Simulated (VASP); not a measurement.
Set up this calculation in VASP 6.6.1, as the native input.

- Task: relaxation of cell and atoms
- Functional: revPBE
- Potentials or basis: VASP PAW PBE potentials, release 64 (Ba_sv)
- Cutoff: 600 eV
- k mesh: 8 × 8 × 5
- Occupations: fermi-dirac, width 0.1 eV
- Spin: no spin polarisation
- Dipole correction: no
- Further INCAR settings: ALGO = Normal; EDIFF = 1e-06; IBRION = 2; EDIFFG = -0.01; NSW = 80; ISIF = 3

The structure of Ba lies in POSCAR:

```
Ba
1.0
    4.4544873730      0.0000000000      0.0000000000
   -2.2272436865      3.8576992259      0.0000000000
    0.0000000000      0.0000000000      7.2741778801
Ba
2
Direct
    0.3333333333      0.6666666667      0.2500000000
    0.6666666667      0.3333333333      0.7500000000
```

This isn't the form of Ba at room conditions, which is bcc.

The input as run:

INCAR

```
  ALGO = Normal
  EDIFF = 1E-6
  EDIFFG = -0.01
  ENCUT = 600
  GGA = RE
  IBRION = 2
  ISIF = 3
  ISMEAR = -1
  LASPH = T
  LCHARG = F
  LREAL = F
  LWAVE = F
  NELM = 60
  NSW = 80
  PREC = Accurate
  SIGMA = 0.1
```

KPOINTS

```
k-points
0
Gamma
  8 8 5
```

Potentials or basis: VASP PAW PBE potentials, release 64 (Ba_sv).

Command:

```sh
$ cat potpaw_PBE.64/Ba_sv/POTCAR > POTCAR
$ mpirun -np 1 vasp_std > vasp.out
```

Results of the run:

- Relaxed volume: 68.23 Å³/atom
- Relaxed cell: a = 4.582 Å, b = 4.582 Å, c = 7.506 Å, α = 90.00°, β = 90.00°, γ = 120.00°
- Space group after relaxing (to 0.1 Å): P6_3/mmc (No. 194)
- Energy gained by relaxing: 12.6 meV/atom
- Ionic steps: 4
- Pressure after relaxing: 0.0 GPa
- Band gap on the k mesh: zero (bands 10 and 11 overlap by 0.25 eV)

Caveat: the PAW data sets were made with another functional, which shifts forces and pressure a little; spin-orbit coupling is left out, which moves the levels of the heavy elements.

It took 3 min on 1 thread of Oxide Virtual Turin-like Processor, on a shared host, peak memory 0.27 GiB.
